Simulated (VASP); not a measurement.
# CrRh3 (Pm-3m) in VASP: notebook

The runs below take CrRh3 through single point, with LDA.

Program: VASP 6.6.1. These are calculated values, not measurements. Logs are shortened: lines on timing, memory, paths and dates and some standing lists are left out, and cuts for length are marked.

### 1 The cell of the first run

Symmetry: Pm-3m, No. 221, cubic system. Conventional cell: a = 3.791 Å, b = 3.791 Å, c = 3.791 Å, α = 90.00°, β = 90.00°, γ = 90.00°. Cr (site symmetry m-3m) has 12 Rh at 2.68 Å within 3.5 Å. Within 3.5 Å of Rh (site symmetry 4/mmm) lie 4 Cr at 2.68 Å and 8 Rh at 2.68 Å.

### 2 Single point, LDA, collinear spin, ferrimagnetic start

File INCAR:

```
SYSTEM = CrRh3
PREC = Accurate ; ENCUT = 520
EDIFF = 1E-6 ; ISMEAR = -1
SIGMA = 0.05 ; LREAL = .FALSE.
LASPH = .TRUE. ; NELM = 150
ALGO = Normal ; ISIF = 2
LWAVE = .FALSE. ; LCHARG = .TRUE.
ISPIN = 2 ; MAGMOM = 1.9 -0.173 -0.173 -0.174
LORBIT = 11 ; NUPDOWN = 1.38
LMAXMIX = 4 ; GGA = CA
LELF = .TRUE. ; LVHAR = .TRUE.
NBANDS = 40
```

File KPOINTS:

```
Automatic mesh
0
G
  8 8 8
  0 0 0
```

File POSCAR:

```
CrRh3
1.0
    3.7905530633      0.0000000000      0.0000000000
    0.0000000000      3.7905530633      0.0000000000
    0.0000000000      0.0000000000      3.7905530633
Cr Rh
1 3
Direct
    0.0000000000      0.0000000000      0.0000000000
    0.0000000000      0.5000000000      0.5000000000
    0.5000000000      0.5000000000      0.0000000000
    0.5000000000      0.0000000000      0.5000000000
```

Potentials or basis: VASP PAW LDA potentials, release 64 (Cr_pv, Rh_pv).

Run with:

```sh
$ cat potpaw_LDA.64/Cr_pv/POTCAR potpaw_LDA.64/Rh_pv/POTCAR > POTCAR
$ mpirun -np 1 vasp_std > vasp.out
```

OUTCAR:

```text
SYSTEM = CrRh3
   PREC = Accurate
   ENCUT = 520
   EDIFF = 1E-6
   ISMEAR = -1
   LREAL = .FALSE.
   LASPH = .TRUE.
   NELM = 150
   ISIF = 2
   ISPIN = 2
   LORBIT = 11
   NUPDOWN = 1.38
   GGA = CA

 ion  position               nearest neighbor table
   1  0.000  0.000  0.000-   2 2.68   3 2.68   4 2.68   2 2.68   4 2.68   2 2.68   3 2.68   2 2.68
                             3 2.68   4 2.68   4 2.68   3 2.68
   2  0.000  0.500  0.500-   1 2.68   3 2.68   4 2.68   1 2.68   3 2.68   1 2.68   4 2.68   1 2.68
                             3 2.68   4 2.68   3 2.68   4 2.68
   3  0.500  0.500  0.000-   1 2.68   2 2.68   4 2.68   2 2.68   4 2.68   1 2.68   4 2.68   4 2.68
                             1 2.68   2 2.68   2 2.68   1 2.68
   4  0.500  0.000  0.500-   1 2.68   2 2.68   3 2.68   1 2.68   3 2.68   2 2.68   3 2.68   3 2.68
                             1 2.68   2 2.68   1 2.68   2 2.68

  LATTYP: Found a simple cubic cell.
 ALAT       =     3.7905530633

  Lattice vectors:

 A1 = (   3.7905530633,   0.0000000000,   0.0000000000)
 A2 = (   0.0000000000,   3.7905530633,   0.0000000000)
 A3 = (   0.0000000000,   0.0000000000,   3.7905530633)

Analysis of symmetry for initial positions (statically):
=====================================================================
 Subroutine PRICEL returns:
 Original cell was already a primitive cell.

 Routine SETGRP: Setting up the symmetry group for a
 simple cubic supercell.

 Subroutine GETGRP returns: Found 48 space group operations
 (whereof 48 operations were pure point group operations)
 out of a pool of 48 trial point group operations.

The static configuration has the point symmetry O_h .

Analysis of symmetry for dynamics (positions and initial velocities):
=====================================================================
 Subroutine PRICEL returns:
 Original cell was already a primitive cell.

 Routine SETGRP: Setting up the symmetry group for a
 simple cubic supercell.

 Subroutine GETGRP returns: Found 48 space group operations
 (whereof 48 operations were pure point group operations)
 out of a pool of 48 trial point group operations.

The dynamic configuration has the point symmetry O_h .

Analysis of structural, dynamic, and magnetic symmetry:
=====================================================================
 Subroutine PRICEL returns:
 Original cell was already a primitive cell.

 Routine SETGRP: Setting up the symmetry group for a
 simple cubic supercell.

 Subroutine GETGRP returns: Found 16 space group operations
 (whereof 16 operations were pure point group operations)
 out of a pool of 48 trial point group operations.

The overall configuration has the point symmetry D_4h.

 Subroutine INISYM returns: Found 16 space group operations
 (whereof 16 operations are pure point group operations),
 and found     1 'primitive' translations

----------------------------------------------------------------------------------------

                                     Primitive cell

  volume of cell :      54.4638

  direct lattice vectors                    reciprocal lattice vectors
     3.790553063  0.000000000  0.000000000     0.263813745  0.000000000  0.000000000
     0.000000000  3.790553063  0.000000000     0.000000000  0.263813745  0.000000000
     0.000000000  0.000000000  3.790553063     0.000000000  0.000000000  0.263813745

  length of vectors
     3.790553063  3.790553063  3.790553063     0.263813745  0.263813745  0.263813745

  position of ions in fractional coordinates (direct lattice)
     0.000000000  0.000000000  0.000000000
     0.000000000  0.500000000  0.500000000
     0.500000000  0.500000000  0.000000000
     0.500000000  0.000000000  0.500000000

  ion indices of the primitive-cell ions
   primitive index   ion index
                 1           1
                 2           2
                 3           3
                 4           4

----------------------------------------------------------------------------------------

 KPOINTS: Automatic mesh

Automatic generation of k-mesh.
 Grid dimensions read from file:
 generate k-points for:    8    8    8

 Generating k-lattice:

  Cartesian coordinates                     Fractional coordinates (reciprocal lattice)
     0.032976718  0.000000000  0.000000000     0.125000000  0.000000000  0.000000000
     0.000000000  0.032976718  0.000000000     0.000000000  0.125000000  0.000000000
     0.000000000  0.000000000  0.032976718     0.000000000  0.000000000  0.125000000

  Length of vectors
     0.032976718  0.032976718  0.032976718

  Shift w.r.t. Gamma in fractional coordinates (k-lattice)
     0.000000000  0.000000000  0.000000000

 Subroutine IBZKPT returns following result:
 ===========================================

 Found     75 irreducible k-points:

 Following reciprocal coordinates:
            Coordinates               Weight
  0.000000  0.000000  0.000000      1.000000
  0.125000  0.000000  0.000000      4.000000
  0.000000  0.125000  0.000000      2.000000
  0.250000  0.000000  0.000000      4.000000
  0.000000  0.250000  0.000000      2.000000
  0.375000  0.000000  0.000000      4.000000
[... 16 lines left out ...]
  0.375000  0.250000  0.000000      8.000000
  0.000000  0.375000  0.250000      8.000000
 [... further k-points ...]
   k-points           NKPTS =     75   k-points in BZ     NKDIM =     75   number of bands    NBANDS=     40
   number of dos      NEDOS =    301   number of ions     NIONS =      4
   total plane-waves  NPLWV =  21952
   dimension x,y,z NGX =    28 NGY =   28 NGZ =   28
   dimension x,y,z NGXF=    56 NGYF=   56 NGZF=   56
   ions per type =               1   3
   NGX,Y,Z   is equivalent  to a cutoff of  12.28, 12.28, 12.28 a.u.
   NGXF,Y,Z  is equivalent  to a cutoff of  24.56, 24.56, 24.56 a.u.
 SYSTEM =  CrRh3
   PREC   = accura    normal or accurate (medium, high low for compatibility)
   ISTART =      0    job   : 0-new  1-cont  2-samecut
   ICHARG =      2    charge: 1-file 2-atom 10-const
   ISPIN  =      2    spin polarized calculation?
   LNONCOLLINEAR =      F non collinear calculations
   LSORBIT =      F    spin-orbit coupling
   LASPH  =      T    aspherical Exc in radial PAW
   ENCUT  =  520.0 eV  38.22 Ry    6.18 a.u.   7.05  7.05  7.05*2*pi/ulx,y,z
   NELM   =    150;   NELMIN=  2; NELMDL= -5     # of ELM steps
   EDIFF  = 0.1E-05   stopping-criterion for ELM
   LREAL  =      F    real-space projection
   EDIFFG = 0.1E-04   stopping-criterion for IOM
   NSW    =      0    number of steps for IOM
   IBRION =     -1    ionic relax: 0-MD 1-quasi-New 2-CG
   NFREE  =      0    steps in history (QN), initial steepest desc. (CG)
   ISIF   =      2    stress and relaxation
   ISYM   =      2    0-nonsym 1-usesym 2-fastsym
   POTIM  = 0.5000    time-step for ionic-motion
   TEBEG  =    0.0;   TEEND  =   0.0 temperature during run
   PSTRESS=    0.0 pullay stress
   NELECT =      57.0000    total number of electrons
   NUPDOWN=       1.3800    fix difference up-down
   EMIN   =  10.00;   EMAX   =-10.00  energy-range for DOS
   EFERMI =   0.00;   METHOD = LEGACY
   ISMEAR =    -1;   SIGMA  =   0.05  broadening in eV -4-tet -1-fermi 0-gaus
   EFERMI_NEDOS =   21; number of points for ismear=-14 and -15
   IALGO  =     38    algorithm
   IMIX   =      4    mixing-type and parameters
     AMIX     =   0.40;   BMIX     =  1.00
     AMIX_MAG =   1.60;   BMIX_MAG =  1.00
  volume/ion in A,a.u.               =      13.62        91.88
  Fermi-wavevector in a.u.,A,eV,Ry     =   1.662126  3.140962 37.588297  2.762662
  Thomas-Fermi vector in A             =   2.749070
   LORBIT       =     11    0 simple, 1 ext, 2 COOP (PROOUT), +10 PAW based schemes
   GGA     = CA    functional components
   LHFCALC =     F    Hartree Fock is set to
   AEXX    =    0.0000 exact exchange contribution
   IVDW    =     0    specifies the selected vdW correction
   LEPSILON=     F    determine dielectric tensor
   LRPA    =     F    only Hartree local field effects (RPA)
 spin polarized calculation
  energy-cutoff  :      520.00
  volume of cell :       54.46
 maximum number of plane-waves:      1492
   NGX = 15   NGY = 15   NGZ = 15

 number of electron      57.0000024 magnetization       1.3799994

 Free energy of the ion-electron system (eV)
  ---------------------------------------------------
  ext. energy  EPLUGINS =         0.00000000
  ---------------------------------------------------
  free energy    TOTEN  =       -36.89234680 eV

  energy without entropy =      -36.86239807  energy(sigma->0) =      -36.87737243

 E-fermi :  10.9371     XC(G=0): -14.0712

 val. band max:       11.0036522239   @ k =   0.3750   0.0000   0.5000
 cond. band min:      10.9751640102   @ k =   0.1250   0.0000   0.2500
 fundamental gap:     -0.0284882137
 Fermi energy:        11.0325841364

 spin component 1

 k-point     1 :       0.0000    0.0000    0.0000
  band No.  band energies     occupation
      1     -35.6050      1.00000
      2     -35.6050      1.00000
      3     -35.6050      1.00000
      4     -35.2813      1.00000
      5     -35.2813      1.00000
      6     -35.2813      1.00000
[... 32 lines left out ...]
     39      22.6283      0.00000
     40      23.3664      0.00000

 k-point     2 :       0.1250    0.0000    0.0000
  band No.  band energies     occupation
      1     -35.5931      1.00000
      2     -35.5931      1.00000
      3     -35.5859      1.00000
      4     -35.2848      1.00000
      5     -35.2848      1.00000
      6     -35.2824      1.00000
[... 935 lines left out ...]
     39      22.5704      0.00000
     40      23.2524      0.00000

 k-point    24 :       0.0000    0.3750    0.2500
  band No.  band energies     occupation
      1     -35.5545      1.00000
      2     -35.4717      1.00000
      3     -35.4465      1.00000
      4     -35.3860      1.00000
      5     -35.3161      1.00000
      6     -35.2846      1.00000
[... 32 lines left out ...]
     39      22.5704      0.00000
     40      23.2524      0.00000

 [... further k-points ...]

 spin component 2

 k-point     1 :       0.0000    0.0000    0.0000
  band No.  band energies     occupation
      1     -35.6776      1.00000
      2     -35.6776      1.00000
      3     -35.6776      1.00000
      4     -35.3545      1.00000
      5     -35.3545      1.00000
      6     -35.3545      1.00000
[... 32 lines left out ...]
     39      22.8510      0.00000
     40      23.6146      0.00000

 k-point     2 :       0.1250    0.0000    0.0000
  band No.  band energies     occupation
      1     -35.6661      1.00000
      2     -35.6661      1.00000
      3     -35.6590      1.00000
      4     -35.3580      1.00000
      5     -35.3580      1.00000
      6     -35.3556      1.00000
[... 935 lines left out ...]
     39      22.8686      0.00000
     40      23.4409      0.00000

 k-point    24 :       0.0000    0.3750    0.2500
  band No.  band energies     occupation
      1     -35.6314      1.00000
      2     -35.5476      1.00000
      3     -35.5200      1.00000
      4     -35.4575      1.00000
      5     -35.3887      1.00000
      6     -35.3590      1.00000
[... 32 lines left out ...]
     39      22.8686      0.00000
     40      23.4409      0.00000

 [... further k-points ...]

------------------------ aborting loop because EDIFF is reached ----------------------------------------

  FORCE on cell =-STRESS in cart. coord.  units (eV):
  Direction    XX          YY          ZZ          XY          YZ          ZX
  --------------------------------------------------------------------------------------
  -------------------------------------------------------------------------------------
  Total       -5.4958822     -5.4958976     -5.4958822     -0.0000000     -0.0000000     -0.0000000
  in kB     -161.6740262   -161.6744790   -161.6740262     -0.0000000     -0.0000000     -0.0000000
  external PRESSURE =    -161.6741771 kB  Pullay stress =       0.0000000 kB

 VOLUME and BASIS-vectors are now :
 -----------------------------------------------------------------------------
  energy-cutoff  :      520.00
  volume of cell :       54.46
      direct lattice vectors                 reciprocal lattice vectors
     3.790553063  0.000000000  0.000000000     0.263813745  0.000000000  0.000000000
     0.000000000  3.790553063  0.000000000     0.000000000  0.263813745  0.000000000
     0.000000000  0.000000000  3.790553063     0.000000000  0.000000000  0.263813745

 POSITION                                       TOTAL-FORCE (eV/Angst)
 -----------------------------------------------------------------------------------
      0.00000      0.00000      0.00000         0.000000      0.000000      0.000000
      0.00000      1.89528      1.89528         0.000000      0.000000      0.000000
      1.89528      1.89528      0.00000         0.000000      0.000000      0.000000
      1.89528      0.00000      1.89528         0.000000      0.000000      0.000000
 -----------------------------------------------------------------------------------
    total drift:                                0.000000      0.000000      0.000000

  FREE ENERGIE OF THE ION-ELECTRON SYSTEM (eV)
  ---------------------------------------------------
  free  energy   TOTEN  =       -36.8923467962 eV

  energy  without entropy=      -36.8623980726  energy(sigma->0) =      -36.87737243

 total charge

# of ion       s       p       d       tot
------------------------------------------
    1        0.361   6.290   4.066  10.717
    2        0.431   6.312   7.078  13.822
    3        0.431   6.312   7.078  13.822
    4        0.431   6.312   7.078  13.822
--------------------------------------------------
tot          1.655  25.228  25.300  52.182

 magnetization (x)

# of ion       s       p       d       tot
------------------------------------------
    1        0.015   0.020   1.619   1.653
    2       -0.006  -0.002  -0.108  -0.116
    3       -0.006  -0.002  -0.108  -0.116
    4       -0.006  -0.002  -0.108  -0.116
--------------------------------------------------
tot         -0.004   0.015   1.294   1.304
```

Run time: 7.6 min. Hardware: 1 thread of Intel Xeon Platinum 8259CL at 2.50GHz (Skylake/Cascade Lake), shared host; peak memory 0.32 GiB.

What came out:

```
Free energy                                           : -36.8923 eV
Pressure                                              : -16.2 GPa
Net moment                                            : 1.38 μB per cell
Site moments                                          : Cr +1.65; Rh -0.12 μB
Valence electrons inside the program's atomic spheres : Cr 10.72; Rh 13.82
```

Caveat: the cell stands under tension; the total moment is fixed, so each spin has its own Fermi level and the state may be an excited one.

### 3 Single point, LDA

File INCAR:

```
PREC = Accurate
ENCUT = 500
EDIFF = 1E-6
ISMEAR = -1
SIGMA = 0.05
LREAL = False
LASPH = True
NELM = 120
ALGO = Normal
ISIF = 2
LWAVE = False
LCHARG = False
GGA = CA
NBANDS = 36
GGA_COMPAT = False
```

File KPOINTS:

```
regular mesh
0
Gamma
  8 8 8
```

POSCAR is that of step 2.

Potentials or basis: VASP PAW LDA potentials, release 64 (Cr_pv, Rh_pv).

Run with:

```sh
$ cat potpaw_LDA.64/Cr_pv/POTCAR potpaw_LDA.64/Rh_pv/POTCAR > POTCAR
$ mpirun -np 1 vasp_std > vasp.out
```

Wall time 65 s (1 thread of Intel Xeon 8481C, shared host); peak memory 0.17 GiB.

It converged, with:

- Free energy: -36.7857 eV
- Pressure: -18.2 GPa
- Band gap on the k mesh: zero (an odd number of electrons rules out a gap without spin polarisation)

Levels at points of the mesh, in eV from the Fermi level:
```csv
k point,band 26,band 27,band 28,band 29,band 30,band 31
"(0.00, 0.00, 0.00)",1.07,1.07,1.07,1.07,1.07,1.49
"(0.50, 0.00, 0.00)",-1.42,-1.15,-0.34,-0.34,-0.18,-0.05
"(0.50, 0.50, 0.00)",-1.84,-1.84,-1.07,-0.99,-0.24,-0.06
"(0.50, 0.50, 0.50)",0.54,0.54,0.64,0.64,0.64,0.83
```

Caveat: the cell stands under tension; the run has no spin polarisation.
